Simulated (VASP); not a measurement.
# N (P6_3/mmc) in VASP: a series of runs

Runs on N. Level: PBE+D3(BJ). Tasks: relaxation of shape and atoms at fixed volume, single point.

Program: VASP 6.6.1. These are calculated values, not measurements. Logs are shortened: lines on timing, memory, paths and dates and some standing lists are left out, and cuts for length are marked.

**1. The cell of the first run**

Symmetry: P6_3/mmc, No. 194, hexagonal system. The conventional cell has a = 3.662 Å, b = 3.662 Å, c = 7.357 Å, α = 90.00°, β = 90.00°, γ = 120.00°. N (site symmetry 3m) has 1 N at 1.09 Å within 1.5 Å.

**2. Relaxation of shape and atoms at fixed volume, PBE+D3(BJ) (21.36 Å³/atom)**

INCAR

```
PREC = Accurate
ENCUT = 600
EDIFF = 1E-6
ISMEAR = 0
SIGMA = 0.02
LREAL = F
LASPH = T
NELM = 60
ALGO = Normal
ISIF = 4
LWAVE = F
LCHARG = F
GGA = PE
IVDW = 12
IBRION = 2
NSW = 50
EDIFFG = -0.01
```

KPOINTS

```
regular mesh
0
Gamma
  9 9 4
```

POSCAR

```
N
1.0
    3.6621898581      0.0000000000      0.0000000000
   -1.8310949291      3.1715494506      0.0000000000
    0.0000000000      0.0000000000      7.3567308056
N
4
Direct
    0.3333333333      0.6666666667      0.3240925778
    0.3333333333      0.6666666667      0.1759074222
    0.6666666667      0.3333333333      0.8240925778
    0.6666666667      0.3333333333      0.6759074222
```

Potentials or basis: VASP PAW PBE potentials, release 64 (N).

Run with:

```console
$ cat potpaw_PBE.64/N/POTCAR > POTCAR
$ mpirun -np 1 vasp_std > vasp.out
```

OUTCAR:

```text
PREC = Accurate
   ENCUT = 600
   EDIFF = 1E-6
   ISMEAR = 0
   LREAL = F
   LASPH = T
   NELM = 60
   ISIF = 4
   GGA = PE
   IVDW = 12
   IBRION = 2
   NSW = 50
   EDIFFG = -0.01
 IVDW          = 12

 ion  position               nearest neighbor table
   1  0.333  0.667  0.324-   2 1.09
   2  0.333  0.667  0.176-   1 1.09
   3  0.667  0.333  0.824-   4 1.09
   4  0.667  0.333  0.676-   3 1.09

  LATTYP: Found a hexagonal cell.
 ALAT       =     3.6621898581
 C/A-ratio  =     2.0088338100

  Lattice vectors:

 A1 = (   3.6621898581,   0.0000000000,   0.0000000000)
 A2 = (  -1.8310949291,   3.1715494506,   0.0000000000)
 A3 = (   0.0000000000,   0.0000000000,   7.3567308056)

Analysis of symmetry for initial positions (statically):
=====================================================================
 Subroutine PRICEL returns:
 Original cell was already a primitive cell.

 Routine SETGRP: Setting up the symmetry group for a
 hexagonal supercell.

 Subroutine GETGRP returns: Found 24 space group operations
 (whereof 12 operations were pure point group operations)
 out of a pool of 24 trial point group operations.

The static configuration has the point symmetry D_3d.
 The point group associated with its full space group is D_6h.

Analysis of symmetry for dynamics (positions and initial velocities):
=====================================================================
 Subroutine PRICEL returns:
 Original cell was already a primitive cell.

 Routine SETGRP: Setting up the symmetry group for a
 hexagonal supercell.

 Subroutine GETGRP returns: Found 24 space group operations
 (whereof 12 operations were pure point group operations)
 out of a pool of 24 trial point group operations.

The dynamic configuration has the point symmetry D_3d.
 The point group associated with its full space group is D_6h.

 Subroutine INISYM returns: Found 24 space group operations
 (whereof 12 operations are pure point group operations),
 and found     1 'primitive' translations

----------------------------------------------------------------------------------------

                                     Primitive cell

  volume of cell :      85.4471

  direct lattice vectors                    reciprocal lattice vectors
     3.662189858  0.000000000  0.000000000     0.273060666  0.157651649  0.000000000
    -1.831094929  3.171549451  0.000000000     0.000000000  0.315303298  0.000000000
     0.000000000  0.000000000  7.356730806     0.000000000  0.000000000  0.135929943

  length of vectors
     3.662189858  3.662189858  7.356730806     0.315303298  0.315303298  0.135929943

  position of ions in fractional coordinates (direct lattice)
     0.333333333  0.666666667  0.324092578
     0.333333333  0.666666667  0.175907422
     0.666666667  0.333333333  0.824092578
     0.666666667  0.333333333  0.675907422

  ion indices of the primitive-cell ions
   primitive index   ion index
                 1           1
                 2           2
                 3           3
                 4           4

----------------------------------------------------------------------------------------

 KPOINTS: regular mesh

Automatic generation of k-mesh.
 Grid dimensions read from file:
 generate k-points for:    9    9    4

 Generating k-lattice:

  Cartesian coordinates                     Fractional coordinates (reciprocal lattice)
     0.030340074  0.017516850  0.000000000     0.111111111  0.000000000  0.000000000
     0.000000000  0.035033700  0.000000000     0.000000000  0.111111111  0.000000000
     0.000000000  0.000000000  0.033982486     0.000000000  0.000000000  0.250000000

  Length of vectors
     0.035033700  0.035033700  0.033982486

  Shift w.r.t. Gamma in fractional coordinates (k-lattice)
     0.000000000  0.000000000  0.000000000

 Subroutine IBZKPT returns following result:
 ===========================================

 Found     36 irreducible k-points:

 Following reciprocal coordinates:
            Coordinates               Weight
  0.000000  0.000000  0.000000      1.000000
  0.111111 -0.000000  0.000000      6.000000
  0.222222 -0.000000  0.000000      6.000000
  0.333333 -0.000000  0.000000      6.000000
  0.444444 -0.000000  0.000000      6.000000
  0.111111  0.111111  0.000000      6.000000
[... 16 lines left out ...]
  0.333333  0.222222  0.250000     24.000000
  0.333333  0.333333  0.250000      4.000000
 [... further k-points ...]
   k-points           NKPTS =     36   k-points in BZ     NKDIM =     36   number of bands    NBANDS=     14
   number of dos      NEDOS =    301   number of ions     NIONS =      4
   total plane-waves  NPLWV =  54000
   dimension x,y,z NGX =    30 NGY =   30 NGZ =   60
   dimension x,y,z NGXF=    60 NGYF=   60 NGZF=  120
   ions per type =               4
   NGX,Y,Z   is equivalent  to a cutoff of  13.62, 13.62, 13.56 a.u.
   NGXF,Y,Z  is equivalent  to a cutoff of  27.24, 27.24, 27.12 a.u.
 SYSTEM =  unknown system
   PREC   = accura    normal or accurate (medium, high low for compatibility)
   ISTART =      0    job   : 0-new  1-cont  2-samecut
   ICHARG =      2    charge: 1-file 2-atom 10-const
   ISPIN  =      1    spin polarized calculation?
   LNONCOLLINEAR =      F non collinear calculations
   LSORBIT =      F    spin-orbit coupling
   LASPH  =      T    aspherical Exc in radial PAW
   ENCUT  =  600.0 eV  44.10 Ry    6.64 a.u.   7.31  7.31 14.69*2*pi/ulx,y,z
   NELM   =     60;   NELMIN=  2; NELMDL= -5     # of ELM steps
   EDIFF  = 0.1E-05   stopping-criterion for ELM
   LREAL  =      F    real-space projection
   EDIFFG = -.1E-01   stopping-criterion for IOM
   NSW    =     50    number of steps for IOM
   IBRION =      2    ionic relax: 0-MD 1-quasi-New 2-CG
   NFREE  =      1    steps in history (QN), initial steepest desc. (CG)
   ISIF   =      4    stress and relaxation
   ISYM   =      2    0-nonsym 1-usesym 2-fastsym
   POTIM  = 0.5000    time-step for ionic-motion
   TEBEG  =    0.0;   TEEND  =   0.0 temperature during run
   PSTRESS=    0.0 pullay stress
   NELECT =      20.0000    total number of electrons
   NUPDOWN=      -1.0000    fix difference up-down
   EMIN   =  10.00;   EMAX   =-10.00  energy-range for DOS
   EFERMI =   0.00;   METHOD = LEGACY
   ISMEAR =     0;   SIGMA  =   0.02  broadening in eV -4-tet -1-fermi 0-gaus
   EFERMI_NEDOS =   21; number of points for ismear=-14 and -15
   IALGO  =     38    algorithm
   IMIX   =      4    mixing-type and parameters
     AMIX     =   0.40;   BMIX     =  1.00
     AMIX_MAG =   1.60;   BMIX_MAG =  1.00
  volume/ion in A,a.u.               =      21.36       144.16
  Fermi-wavevector in a.u.,A,eV,Ry     =   1.008910  1.906563 13.849362  1.017899
  Thomas-Fermi vector in A             =   2.141806
   LORBIT       =      0    0 simple, 1 ext, 2 COOP (PROOUT), +10 PAW based schemes
   GGA     = PE    functional components
   LHFCALC =     F    Hartree Fock is set to
   AEXX    =    0.0000 exact exchange contribution
   IVDW    =    12    specifies the selected vdW correction
   LEPSILON=     F    determine dielectric tensor
   LRPA    =     F    only Hartree local field effects (RPA)
 conjugate gradient relaxation of ions
 non-spin polarized calculation
 Gauss-broadening in eV      SIGMA  =   0.02
  energy-cutoff  :      600.00
  volume of cell :       85.45
 maximum number of plane-waves:      2927
 NGX is ok and might be reduce to    30

--------------------------------------- Ionic step        1  -------------------------------------------

 number of electron      19.9999997 magnetization

 Free energy of the ion-electron system (eV)
  ---------------------------------------------------
  ext. energy  EPLUGINS =         0.00000000
  ---------------------------------------------------
  free energy    TOTEN  =       -33.20076634 eV

  energy without entropy =      -33.20076634  energy(sigma->0) =      -33.20076634

------------------------ aborting loop because EDIFF is reached ----------------------------------------

 Edisp (eV)   -0.23520

 E8    (eV) :    -0.0566

  FORCE on cell =-STRESS in cart. coord.  units (eV):
  Direction    XX          YY          ZZ          XY          YZ          ZX
  --------------------------------------------------------------------------------------
  -------------------------------------------------------------------------------------
  Total       0.03816     0.03816     7.98273    -0.00000     0.00000     0.00000
  in kB       0.71554     0.71554   149.68044    -0.00000     0.00000     0.00000
  external pressure =       50.37 kB  Pullay stress =        0.00 kB
[... 275 lines left out ...]
  energy  without entropy=      -33.5160090492  energy(sigma->0) =      -33.51600905

--------------------------------------- Ionic step        8  -------------------------------------------

 number of electron      19.9999997 magnetization

 Free energy of the ion-electron system (eV)
  ---------------------------------------------------
  ext. energy  EPLUGINS =         0.00000000
  ---------------------------------------------------
  free energy    TOTEN  =       -33.28056344 eV

  energy without entropy =      -33.28056344  energy(sigma->0) =      -33.28056344

 E-fermi :  -5.9213     XC(G=0):  -6.6526

 val. band max:       -6.0615242133   @ k =   0.1111   0.1111   0.0000
 cond. band min:       0.7475313728   @ k =   0.4444   0.1111   0.0000
 fundamental gap:      6.8090555861
 Fermi energy:        -5.9213263841

 k-point     1 :       0.0000    0.0000    0.0000
  band No.  band energies     occupation
      1     -24.5558      2.00000
      2     -24.5285      2.00000
      3     -10.4367      2.00000
      4      -9.5477      2.00000
      5      -7.5702      2.00000
      6      -7.5702      2.00000
      7      -7.5016      2.00000
      8      -7.5016      2.00000
      9      -7.3737      2.00000
     10      -6.0674      2.00000
     11       1.9233      0.00000
     12       1.9233      0.00000
     13       2.2549      0.00000
     14       2.2549      0.00000
[... 375 lines left out ...]
 k-point    24 :       0.3333    0.3333    0.2500
  band No.  band energies     occupation
      1     -24.4761      2.00000
      2     -24.4761      2.00000
      3      -9.7861      2.00000
      4      -9.7861      2.00000
      5      -8.0894      2.00000
      6      -8.0204      2.00000
      7      -8.0204      2.00000
      8      -7.9505      2.00000
      9      -6.3527      2.00000
     10      -6.3527      2.00000
     11       0.9567      0.00000
     12       1.4283      0.00000
     13       1.4283      0.00000
     14       1.7653      0.00000

 [... further k-points ...]

------------------------ aborting loop because EDIFF is reached ----------------------------------------

 Edisp (eV)   -0.23547

 E8    (eV) :    -0.0567

  FORCE on cell =-STRESS in cart. coord.  units (eV):
  Direction    XX          YY          ZZ          XY          YZ          ZX
  --------------------------------------------------------------------------------------
  -------------------------------------------------------------------------------------
  Total       0.06099     0.06099     0.00933    -0.00000     0.00000     0.00000
  in kB       1.14359     1.14359     0.17488    -0.00000     0.00000     0.00000
  external pressure =        0.82 kB  Pullay stress =        0.00 kB
[... 19 lines left out ...]
  FREE ENERGIE OF THE ION-ELECTRON SYSTEM (eV)
  ---------------------------------------------------
  free  energy   TOTEN  =       -33.5160309283 eV

  energy  without entropy=      -33.5160309283  energy(sigma->0) =      -33.51603093

 reached required accuracy - stopping structural energy minimisation
```

It took 6.2 min on 1 thread of Intel Xeon 8259CL, shared host; peak memory 0.24 GiB.

What came out:

- Free energy: -33.5160 eV
- Pressure after relaxing: 0.1 GPa
- Band gap on the k mesh: 6.81 eV (least direct gap 6.92 eV)
- Dispersion energy per atom: -0.059 eV

Stress tensor (GPa, compression positive):
```
0.11 0.00 0.00
0.00 0.11 0.00
0.00 0.00 0.02
```

Final structure:
```xyz
4
Lattice="3.6610 0.0000 0.0000 -1.8305 3.1705 0.0000 0.0000 0.0000 7.3614" Properties=species:S:1:pos:R:3 pbc="T T T"
N     0.0000    2.1137    2.3966
N     0.0000    2.1137    1.2841
N     1.8305    1.0568    6.0773
N     1.8305    1.0568    4.9648
```

Caveat: the standard files for N, O and F lose accuracy on very short bonds. A k mesh can miss the band edges.

**3. Relaxation of shape and atoms at fixed volume, PBE+D3(BJ) (22.07 Å³/atom)**

This run uses another cell than the first one, of 22.07 Å³/atom.

INCAR

```
ALGO = Normal
EDIFF = 1E-7
EDIFFG = -0.01
ENCUT = 600
GGA = PE
IBRION = 2
ISIF = 4
ISMEAR = 0
IVDW = 12
LASPH = T
LCHARG = F
LREAL = F
LWAVE = F
NELM = 80
NSW = 50
PREC = Accurate
SIGMA = 0.02
```

KPOINTS

```
k-points
0
Gamma
  9 9 4
```

POSCAR

```
N
1.0
    3.7196554751      0.0000000000      0.0000000000
   -1.8598277376      3.2213161348      0.0000000000
    0.0000000000      0.0000000000      7.3662695193
N
4
Direct
    0.3333333333      0.6666666667      0.3240222300
    0.3333333333      0.6666666667      0.1759777700
    0.6666666667      0.3333333333      0.8240222300
    0.6666666667      0.3333333333      0.6759777700
```

Potentials or basis: VASP PAW PBE potentials, release 64 (N).

Run with:

```console
$ cat potpaw_PBE.64/N/POTCAR > POTCAR
$ mpirun -np 1 vasp_std > vasp.out
```

Run time: 7.4 min. Hardware: 1 thread of Intel Xeon 8259CL, shared host; peak memory 0.24 GiB.

It converged, with:

| Item | Value |
| --- | --- |
| Free energy | -33.5200 eV |
| Pressure after relaxing | 0.0 GPa |
| Band gap on the k mesh | 6.86 eV (least direct gap 6.98 eV) |
| Dispersion energy per atom | -0.056 eV |

Final structure:
```
N
1.0
     3.71842    0.00000    0.00000
    -1.85921    3.22025    0.00000
     0.00000    0.00000    7.37116
N
4
Direct
  0.33333 0.66667 0.32547
  0.33333 0.66667 0.17453
  0.66667 0.33333 0.82547
  0.66667 0.33333 0.67453
```

Levels at points of the mesh, in eV from the valence-band top:
```
           k point  band 6  band 7  band 8  band 9  band 10  band 11  band 12  band 13  band 14
(0.00, 0.00, 0.00)   -1.53   -1.46   -1.46   -1.25     0.00     7.96     7.96     8.29     8.29
(0.00, 0.00, 0.50)   -1.49   -1.49   -1.49   -0.56    -0.56     8.12     8.12     8.12     8.12
```

Caveat: the standard files for N, O and F lose accuracy on very short bonds. A k mesh can miss the band edges.

**4. Relaxation of shape and atoms at fixed volume, PBE+D3(BJ) (22.77 Å³/atom)**

This run uses another cell than the first one, of 22.77 Å³/atom.

INCAR

```
PREC     = Accurate       # precision mode
ENCUT    = 600            # plane-wave cutoff, eV
EDIFF    = 1E-6           # SCF threshold, eV
ISMEAR   = 0              # smearing method
SIGMA    = 0.02           # smearing width, eV
LREAL    = False          # projectors in reciprocal space
LASPH    = True           # aspherical terms in the spheres
NELM     = 60             # most SCF steps
ALGO     = Normal         # electronic algorithm
ISIF     = 4              # what is computed and relaxed
LWAVE    = False          # write WAVECAR
LCHARG   = False          # write CHGCAR
GGA      = PE             # functional
IVDW     = 12             # dispersion correction
IBRION   = 2              # ionic algorithm
NSW      = 50             # ionic steps
EDIFFG   = -0.01          # ionic threshold
```

KPOINTS

```
regular mesh
0
Gamma
  9 9 4
```

POSCAR

```
N
1.0
    3.7832817110      0.0000000000      0.0000000000
   -1.8916408555      3.2764180714      0.0000000000
    0.0000000000      0.0000000000      7.3478377172
N
4
Direct
    0.3333333333      0.6666666667      0.3242381484
    0.3333333333      0.6666666667      0.1757618516
    0.6666666667      0.3333333333      0.8242381484
    0.6666666667      0.3333333333      0.6757618516
```

Run with:

```console
$ cat potpaw_PBE.64/N/POTCAR > POTCAR
$ mpirun -np 1 vasp_std > vasp.out
```

Wall time 5.8 min (1 thread of Intel Xeon 8259CL, shared host); peak memory 0.24 GiB.

Results (log left out):

```
Free energy                : -33.5218 eV
Pressure after relaxing    : -0.1 GPa
Band gap on the k mesh     : 6.90 eV (least direct gap 7.03 eV)
Dispersion energy per atom : -0.054 eV
```

Final structure:
```
N
1.0
     3.78197    0.00000    0.00000
    -1.89099    3.27528    0.00000
     0.00000    0.00000    7.35293
N
4
Direct
  0.33333 0.66667 0.32566
  0.33333 0.66667 0.17434
  0.66667 0.33333 0.82566
  0.66667 0.33333 0.67434
```

Levels at points of the mesh, in eV from the valence-band top:
```tsv
k point	band 8	band 9	band 10	band 11	band 12	band 13
(0.00, 0.00, 0.00)	-1.48	-1.21	0.00	7.92	7.92	8.26
(0.00, 0.00, 0.50)	-1.52	-0.55	-0.55	8.08	8.08	8.08
```

Caveat: the standard files for N, O and F lose accuracy on very short bonds.

**5. Single point, PBE+D3(BJ)**

INCAR

```
SYSTEM = N
ALGO = Normal
EDIFF = 1E-6
ENCUT = 520
GGA = PE
ISIF = 2
ISMEAR = 0
IVDW = 12
LASPH = .TRUE.
LCHARG = .FALSE.
LREAL = .FALSE.
LWAVE = .FALSE.
NBANDS = 30
NELM = 80
PREC = Accurate
SIGMA = 0.05
```

KPOINTS

```
k-points
0
G
  7 7 2
  0 0 0
```

POSCAR

```
N
1.0
   -3.8165516810      0.0000000000      0.0000000000
   -1.9082758405     -3.3052307106      0.0000000000
    0.0000000000      0.0000000000     14.8290392674
N
8
Direct
    0.3333333333      0.3333333333      0.1621614671
    0.3333333333      0.3333333333      0.6621614671
    0.3333333333      0.3333333333      0.0878385329
    0.3333333333      0.3333333333      0.5878385329
    0.6666666667      0.6666666667      0.4121614671
    0.6666666667      0.6666666667      0.9121614671
    0.6666666667      0.6666666667      0.3378385329
    0.6666666667      0.6666666667      0.8378385329
```

Run with:

```console
$ cat potpaw_PBE.64/N/POTCAR > POTCAR
$ mpirun -np 1 vasp_std > vasp.out
```

Wall time 2.1 min (1 thread of Intel Xeon Platinum 8124M at 3.00GHz (Skylake/Cascade Lake), shared host); peak memory 0.29 GiB.

Results (log left out):

```yaml
Free_energy: -66.9793 eV
Pressure: 2.0 GPa
Largest_force: 1.741 eV/Å
Band_gap_on_the_k_mesh: 7.09 eV
Dispersion_energy_per_atom: -0.052 eV
```

Forces in eV/Å, atoms in the order of the input:
```
N    0.000  0.000  1.741
N    0.000  0.000  1.741
N    0.000  0.000 -1.741
N    0.000  0.000 -1.741
N    0.000  0.000  1.741
N    0.000  0.000  1.741
N    0.000  0.000 -1.741
N    0.000  0.000 -1.741
```

Stress tensor (GPa, compression positive):
```
-0.21  0.00  0.00
 0.00 -0.21  0.00
 0.00  0.00  6.31
```

Levels at points of the mesh, in eV from the valence-band top:
| k point | band 17 | band 18 | band 19 | band 20 | band 21 | band 22 | band 23 | band 24 |
| --- | --- | --- | --- | --- | --- | --- | --- | --- |
| (0.00, 0.00, 0.00) | -1.13 | -0.51 | -0.51 | 0.00 | 8.08 | 8.08 | 8.24 | 8.24 |
| (0.00, 0.00, 0.50) | -0.93 | -0.93 | -0.14 | -0.14 | 8.13 | 8.13 | 8.13 | 8.13 |

Caveat: the standard files for N, O and F lose accuracy on very short bonds; the stress differs along the axes, from -0 to 6 GPa; forces of over 1 eV/Å act on the atoms, so gaps and moduli don't describe the material at rest.

**6. Overview**

```csv
task,cell,k mesh,cutoff (eV),smearing,gap on the mesh (eV),pressure (GPa),relaxed volume (Å³/atom)
relaxation of shape and atoms at fixed volume,"relaxed from a = 3.662, b = 3.662, c = 7.357 Å, angles 90.0, 90.0, 120.0°, 4 atoms, atomic positions A",9 × 9 × 4,600,gaussian 0.02 eV,6.81,0.1,21.36
relaxation of shape and atoms at fixed volume,"relaxed from a = 3.720, b = 3.720, c = 7.366 Å, angles 90.0, 90.0, 120.0°, 4 atoms, atomic positions B",9 × 9 × 4,600,gaussian 0.02 eV,6.86,0.0,22.07
relaxation of shape and atoms at fixed volume,"relaxed from a = 3.783, b = 3.783, c = 7.348 Å, angles 90.0, 90.0, 120.0°, 4 atoms, atomic positions C",9 × 9 × 4,600,gaussian 0.02 eV,6.90,-0.1,22.77
single point,"a = 3.817, b = 3.817, c = 14.829 Å, angles 90.0, 90.0, 60.0°, 8 atoms, atomic positions D",7 × 7 × 2,520,gaussian 0.05 eV,7.09,2.0,-
```

Alike in all rows: level PBE+D3(BJ); potentials or basis VASP PAW PBE potentials, release 64 (N); no spin polarisation.

Caveats: the standard files for N, O and F lose accuracy on very short bonds; the stress differs along the axes, from -0 to 6 GPa (at least some runs); forces of over 1 eV/Å act on the atoms, so gaps and moduli don't describe the material at rest (at least some runs).

Absolute energies hang on the potentials; compare differences alone.
